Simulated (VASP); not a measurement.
# Na4AlO (F-43m) in VASP: a series of runs

The runs below take Na4AlO through relaxation of cell and atoms, single point, with PBE.

All numbers are computed with VASP 6.6.1; they aren't measurements. Logs are shortened: lines on timing, memory, paths and dates and some standing lists are left out, and cuts for length are marked.

### Step 1. The cell of the first run

Symmetry: F-43m, No. 216, cubic system. The conventional cell has a = 7.505 Å, b = 7.505 Å, c = 7.505 Å, α = 90.00°, β = 90.00°, γ = 90.00°. Within 3.4 Å of Na (site symmetry 3m) lie 6 Na at 2.61 to 2.70 Å and 3 Al at 3.11 Å and 3 O at 3.12 Å. Within 4.1 Å of Al (site symmetry -43m) lie 12 Na at 3.11 Å and 4 O at 3.25 Å. O (site symmetry -43m) has 12 Na at 3.12 Å and 4 Al at 3.25 Å within 4.1 Å.

The cell was generated, and may not be a known phase.

### Step 2. Relaxation of cell and atoms, PBE

INCAR reads:

```
SYSTEM = Na4AlO
PREC = Accurate ; ENCUT = 600
EDIFF = 1E-7 ; ISMEAR = 0
SIGMA = 0.2 ; LREAL = .False.
LASPH = .True. ; NELM = 120
ALGO = Normal ; ISIF = 3
LWAVE = .False. ; LCHARG = .False.
GGA = PE ; IBRION = 2
NSW = 36 ; EDIFFG = -0.08
GGA_COMPAT = .False. ; NELMIN = 4
```

KPOINTS reads:

```
regular mesh
0
Gamma
  4 4 4
  0 0 0
```

POSCAR reads:

```
Na4AlO
1.0
    0.0000000000      3.7526770500      3.7526770500
    3.7526770500      0.0000000000      3.7526770500
    3.7526770500      3.7526770500      0.0000000000
Na Al O
4 1 1
Direct
    0.8686098200      0.3771300600      0.3771300600
    0.3771300600      0.3771300600      0.3771300600
    0.3771300600      0.8686098200      0.3771300600
    0.3771300600      0.3771300600      0.8686098200
    0.7500000000      0.7500000000      0.7500000000
    0.0000000000      0.0000000000      0.0000000000
```

Potentials or basis: VASP PAW PBE potentials, release 64 (Na_pv, Al, O).

Command:

```console
$ cat potpaw_PBE.64/Na_pv/POTCAR potpaw_PBE.64/Al/POTCAR potpaw_PBE.64/O/POTCAR > POTCAR
$ mpirun -np 1 vasp_std > vasp.out
```

OUTCAR:

```text
SYSTEM = Na4AlO
   PREC = Accurate
   ENCUT = 600
   EDIFF = 1E-7
   ISMEAR = 0
   LREAL = .False.
   LASPH = .True.
   NELM = 120
   ISIF = 3
   GGA = PE
   IBRION = 2
   NSW = 36
   EDIFFG = -0.08
   NELMIN = 4

 ion  position               nearest neighbor table
   1  0.869  0.377  0.377-   2 2.61   3 2.61   4 2.61   2 2.70   4 2.70   3 2.70
   2  0.377  0.377  0.377-   1 2.61   3 2.61   4 2.61   4 2.70   3 2.70   1 2.70
   3  0.377  0.869  0.377-   1 2.61   2 2.61   4 2.61   4 2.70   2 2.70   1 2.70
   4  0.377  0.377  0.869-   1 2.61   2 2.61   3 2.61   2 2.70   3 2.70   1 2.70
   5  0.750  0.750  0.750-
   6  0.000  0.000  0.000-

  LATTYP: Found a face centered cubic cell.
 ALAT       =     7.5053541000

  Lattice vectors:

 A1 = (   0.0000000000,   3.7526770500,   3.7526770500)
 A2 = (   3.7526770500,   0.0000000000,   3.7526770500)
 A3 = (   3.7526770500,   3.7526770500,   0.0000000000)

Analysis of symmetry for initial positions (statically):
=====================================================================
 Subroutine PRICEL returns:
 Original cell was already a primitive cell.

 Routine SETGRP: Setting up the symmetry group for a
 face centered cubic supercell.

 Subroutine GETGRP returns: Found 24 space group operations
 (whereof 24 operations were pure point group operations)
 out of a pool of 48 trial point group operations.

The static configuration has the point symmetry T_d .

Analysis of symmetry for dynamics (positions and initial velocities):
=====================================================================
 Subroutine PRICEL returns:
 Original cell was already a primitive cell.

 Routine SETGRP: Setting up the symmetry group for a
 face centered cubic supercell.

 Subroutine GETGRP returns: Found 24 space group operations
 (whereof 24 operations were pure point group operations)
 out of a pool of 48 trial point group operations.

The dynamic configuration has the point symmetry T_d .

 Subroutine INISYM returns: Found 24 space group operations
 (whereof 24 operations are pure point group operations),
 and found     1 'primitive' translations

----------------------------------------------------------------------------------------

                                     Primitive cell

  volume of cell :     105.6948

  direct lattice vectors                    reciprocal lattice vectors
     0.000000000  3.752677050  3.752677050    -0.133238217  0.133238217  0.133238217
     3.752677050  0.000000000  3.752677050     0.133238217 -0.133238217  0.133238217
     3.752677050  3.752677050  0.000000000     0.133238217  0.133238217 -0.133238217

  length of vectors
     5.307086779  5.307086779  5.307086779     0.230775362  0.230775362  0.230775362

  position of ions in fractional coordinates (direct lattice)
     0.868609820  0.377130060  0.377130060
     0.377130060  0.377130060  0.377130060
     0.377130060  0.868609820  0.377130060
     0.377130060  0.377130060  0.868609820
     0.750000000  0.750000000  0.750000000
     0.000000000  0.000000000  0.000000000

  ion indices of the primitive-cell ions
   primitive index   ion index
                 1           1
                 2           2
                 3           3
                 4           4
                 5           5
                 6           6

----------------------------------------------------------------------------------------

 KPOINTS: regular mesh

Automatic generation of k-mesh.
 Grid dimensions read from file:
 generate k-points for:    4    4    4

 Generating k-lattice:

  Cartesian coordinates                     Fractional coordinates (reciprocal lattice)
    -0.033309554  0.033309554  0.033309554     0.250000000  0.000000000  0.000000000
     0.033309554 -0.033309554  0.033309554     0.000000000  0.250000000  0.000000000
     0.033309554  0.033309554 -0.033309554     0.000000000  0.000000000  0.250000000

  Length of vectors
     0.057693840  0.057693840  0.057693840

  Shift w.r.t. Gamma in fractional coordinates (k-lattice)
     0.000000000  0.000000000  0.000000000

 Subroutine IBZKPT returns following result:
 ===========================================

 Found      8 irreducible k-points:

 Following reciprocal coordinates:
            Coordinates               Weight
  0.000000  0.000000  0.000000      1.000000
  0.250000  0.000000  0.000000      8.000000
  0.500000  0.000000  0.000000      4.000000
  0.250000  0.250000  0.000000      6.000000
  0.500000  0.250000  0.000000     24.000000
 -0.250000  0.250000  0.000000     12.000000
  0.500000  0.500000  0.000000      3.000000
 -0.250000  0.500000  0.250000      6.000000
   k-points           NKPTS =      8   k-points in BZ     NKDIM =      8   number of bands    NBANDS=     22
   number of dos      NEDOS =    301   number of ions     NIONS =      6
   total plane-waves  NPLWV =  74088
   dimension x,y,z NGX =    42 NGY =   42 NGZ =   42
   dimension x,y,z NGXF=    84 NGYF=   84 NGZF=   84
   ions per type =               4   1   1
   NGX,Y,Z   is equivalent  to a cutoff of  13.16, 13.16, 13.16 a.u.
   NGXF,Y,Z  is equivalent  to a cutoff of  26.31, 26.31, 26.31 a.u.
 SYSTEM =  Na4AlO
   PREC   = accura    normal or accurate (medium, high low for compatibility)
   ISTART =      0    job   : 0-new  1-cont  2-samecut
   ICHARG =      2    charge: 1-file 2-atom 10-const
   ISPIN  =      1    spin polarized calculation?
   LNONCOLLINEAR =      F non collinear calculations
   LSORBIT =      F    spin-orbit coupling
   LASPH  =      T    aspherical Exc in radial PAW
   ENCUT  =  600.0 eV  44.10 Ry    6.64 a.u.  10.60 10.60 10.60*2*pi/ulx,y,z
   NELM   =    120;   NELMIN=  4; NELMDL= -5     # of ELM steps
   EDIFF  = 0.1E-06   stopping-criterion for ELM
   LREAL  =      F    real-space projection
   EDIFFG = -.8E-01   stopping-criterion for IOM
   NSW    =     36    number of steps for IOM
   IBRION =      2    ionic relax: 0-MD 1-quasi-New 2-CG
   NFREE  =      1    steps in history (QN), initial steepest desc. (CG)
   ISIF   =      3    stress and relaxation
   ISYM   =      2    0-nonsym 1-usesym 2-fastsym
   POTIM  = 0.5000    time-step for ionic-motion
   TEBEG  =    0.0;   TEEND  =   0.0 temperature during run
   PSTRESS=    0.0 pullay stress
   NELECT =      37.0000    total number of electrons
   NUPDOWN=      -1.0000    fix difference up-down
   EMIN   =  10.00;   EMAX   =-10.00  energy-range for DOS
   EFERMI =   0.00;   METHOD = LEGACY
   ISMEAR =     0;   SIGMA  =   0.20  broadening in eV -4-tet -1-fermi 0-gaus
   EFERMI_NEDOS =   21; number of points for ismear=-14 and -15
   IALGO  =     38    algorithm
   IMIX   =      4    mixing-type and parameters
     AMIX     =   0.40;   BMIX     =  1.00
     AMIX_MAG =   1.60;   BMIX_MAG =  1.00
  volume/ion in A,a.u.               =      17.62       118.88
  Fermi-wavevector in a.u.,A,eV,Ry     =   1.153783  2.180334 18.112289  1.331216
  Thomas-Fermi vector in A             =   2.290425
   LORBIT       =      0    0 simple, 1 ext, 2 COOP (PROOUT), +10 PAW based schemes
   GGA     = PE    functional components
   LHFCALC =     F    Hartree Fock is set to
   AEXX    =    0.0000 exact exchange contribution
   IVDW    =     0    specifies the selected vdW correction
   LEPSILON=     F    determine dielectric tensor
   LRPA    =     F    only Hartree local field effects (RPA)
 conjugate gradient relaxation of ions
 non-spin polarized calculation
 Gauss-broadening in eV      SIGMA  =   0.20
  energy-cutoff  :      600.00
  volume of cell :      105.69
 maximum number of plane-waves:      3548
   NGX = 21   NGY = 21   NGZ = 21

--------------------------------------- Ionic step        1  -------------------------------------------

 number of electron      37.0000011 magnetization

 Free energy of the ion-electron system (eV)
  ---------------------------------------------------
  ext. energy  EPLUGINS =         0.00000000
  ---------------------------------------------------
  free energy    TOTEN  =       -10.84049732 eV

  energy without entropy =      -10.79662728  energy(sigma->0) =      -10.81856230

------------------------ aborting loop because EDIFF is reached ----------------------------------------

  FORCE on cell =-STRESS in cart. coord.  units (eV):
  Direction    XX          YY          ZZ          XY          YZ          ZX
  --------------------------------------------------------------------------------------
  -------------------------------------------------------------------------------------
  Total        5.9646057      5.9646057      5.9646057      0.0000000      0.0000000      0.0000000
  in kB       90.4146389     90.4146389     90.4146389      0.0000000      0.0000000      0.0000000
  external PRESSURE =      90.4146389 kB  Pullay stress =       0.0000000 kB
[... 225 lines left out ...]
  energy  without entropy=      -11.6328490392  energy(sigma->0) =      -11.65918244

--------------------------------------- Ionic step        7  -------------------------------------------

 number of electron      36.9999940 magnetization

 Free energy of the ion-electron system (eV)
  ---------------------------------------------------
  ext. energy  EPLUGINS =         0.00000000
  ---------------------------------------------------
  free energy    TOTEN  =       -11.69055281 eV

  energy without entropy =      -11.63793538  energy(sigma->0) =      -11.66424409

 E-fermi :   1.4399     XC(G=0):  -7.7749

 val. band max:        1.4211265001   @ k =   0.0000   0.0000   0.0000
 cond. band min:       1.6815705890   @ k =  -0.2500   0.5000   0.2500
 fundamental gap:      0.2604440888
 Fermi energy:         1.4398562939

 k-point     1 :       0.0000    0.0000    0.0000
  band No.  band energies     occupation
      1     -23.9065      2.00000
      2     -23.7091      2.00000
      3     -23.7091      2.00000
      4     -23.7091      2.00000
      5     -23.6275      2.00000
      6     -23.6275      2.00000
[... 222 lines left out ...]
  FREE ENERGIE OF THE ION-ELECTRON SYSTEM (eV)
  ---------------------------------------------------
  free  energy   TOTEN  =       -11.6905528062 eV

  energy  without entropy=      -11.6379353765  energy(sigma->0) =      -11.66424409

 reached required accuracy - stopping structural energy minimisation
```

Wall time 3.7 min (1 thread of Intel Xeon 8481C, shared host); peak memory 0.27 GiB.

Results:

* Free energy: -11.6906 eV
* Relaxed volume: 23.87 Å³/atom
* Relaxed cell: a = 5.873 Å, b = 5.873 Å, c = 5.873 Å, α = 60.00°, β = 60.00°, γ = 60.00°
* Space group after relaxing (to 0.1 Å): F-43m (No. 216)
* Energy gained by relaxing: 141.7 meV/atom
* Ionic steps: 7
* Pressure after relaxing: 0.0 GPa
* Largest force after relaxing: 0.013 eV/Å
* Band gap on the k mesh: zero (an odd number of electrons rules out a gap without spin polarisation)

Forces on the atoms (eV/Å):
```
Na   0.007 -0.007 -0.007
Na   0.007  0.007  0.007
Na  -0.007  0.007 -0.007
Na  -0.007 -0.007  0.007
Al   0.000  0.000  0.000
O    0.000  0.000  0.000
```

Step by step:
```csv
step,energy change (eV),largest force (eV/Å),pressure (GPa),volume (Å³)
1,0.0000,0.6646,9.04,105.69
2,-0.6445,0.1036,3.54,121.64
3,-0.8147,0.1848,1.08,134.34
4,-0.8293,0.2663,0.43,139.16
5,-0.8296,0.2841,0.28,140.33
6,-0.8450,0.1424,0.11,141.81
7,-0.8501,0.0129,-0.03,143.24
```

Final structure:
```
Na Al O
1.0
     0.00000    4.15281    4.15281
     4.15281    0.00000    4.15281
     4.15281    4.15281    0.00000
Na Al O
4 1 1
Cartesian
  3.1092 5.1964 5.1964
  3.1092 3.1092 3.1092
  5.1964 3.1092 5.1964
  5.1964 5.1964 3.1092
  6.2292 6.2292 6.2292
  0.0000 0.0000 0.0000
```

Levels at points of the mesh, in eV from the Fermi level:
| k point | band 14 | band 15 | band 16 | band 17 | band 18 | band 19 | band 20 | band 21 | band 22 |
| --- | --- | --- | --- | --- | --- | --- | --- | --- | --- |
| (0.00, 0.00, 0.00) | -5.06 | -1.24 | -1.24 | -1.24 | -0.02 | 0.55 | 0.55 | 0.55 | 2.43 |
| (0.50, 0.00, 0.00) | -4.62 | -2.44 | -1.36 | -1.36 | -0.39 | 0.56 | 0.56 | 0.98 | 2.41 |
| (0.50, 0.50, 0.00) | -4.50 | -1.70 | -1.68 | -1.68 | -1.30 | 0.34 | 0.66 | 0.66 | 2.00 |

Caveat: the k points lie up to 0.33 Å⁻¹ apart in the final cell, too coarse for converged energies and pressures of a metal; the volume moved by over 15 % at a fixed basis, so the end points are rough.

### Step 3. Single point, PBE

This run uses another cell than the first one, of 23.23 Å³/atom.

INCAR reads:

```
SYSTEM = Na4AlO
PREC = Accurate
ENCUT = 600
EDIFF = 1E-6
ISMEAR = 0
SIGMA = 0.2
LREAL = .False.
LASPH = .True.
NELM = 120
ALGO = Normal
ISIF = 2
LWAVE = .False.
LCHARG = .False.
GGA = PE
NBANDS = 28
GGA_COMPAT = .False.
```

KPOINTS reads:

```
Automatic mesh
0
Gamma
  4 4 4
  0 0 0
```

POSCAR reads:

```
Na4AlO
1.0
    0.0000000000      4.1153758211      4.1153758211
    4.1153758211      0.0000000000      4.1153758211
    4.1153758211      4.1153758211      0.0000000000
Na Al O
4 1 1
Direct
    0.8763679685      0.3745440105      0.3745440105
    0.3745440105      0.3745440105      0.3745440105
    0.3745440105      0.8763679685      0.3745440105
    0.3745440105      0.3745440105      0.8763679685
    0.7500000000      0.7500000000      0.7500000000
    0.0000000000      0.0000000000      0.0000000000
```

Potentials or basis: VASP PAW PBE potentials, release 64 (Na_pv, Al, O).

Command:

```console
$ cat potpaw_PBE.64/Na_pv/POTCAR potpaw_PBE.64/Al/POTCAR potpaw_PBE.64/O/POTCAR > POTCAR
$ mpirun -np 1 vasp_std > vasp.out
```

Wall time 1.9 min (1 thread of Intel Xeon 8481C, shared host); peak memory 0.33 GiB.

It converged, with:

- Free energy: -11.6939 eV
- Pressure: 0.4 GPa
- Largest force: 0.019 eV/Å
- Band gap on the k mesh: zero (an odd number of electrons rules out a gap without spin polarisation)

Forces on the atoms (eV/Å):
```
Na  -0.011  0.011  0.011
Na  -0.011 -0.011 -0.011
Na   0.011 -0.011  0.011
Na   0.011  0.011 -0.011
Al   0.000  0.000  0.000
O    0.000  0.000  0.000
```

Levels at points of the mesh, in eV from the Fermi level:
```
           k point  band 15  band 16  band 17  band 18  band 19  band 20  band 21  band 22
(0.00, 0.00, 0.00)    -1.29    -1.29    -1.29     0.05     0.55     0.55     0.55     2.49
(0.50, 0.00, 0.00)    -2.49    -1.42    -1.42    -0.40     0.55     0.55     1.03     2.47
(0.50, 0.50, 0.00)    -1.75    -1.75    -1.73    -1.33     0.36     0.67     0.67     2.03
```

The gap in the log of VASP goes by the Fermi energy; the results here count the filled bands.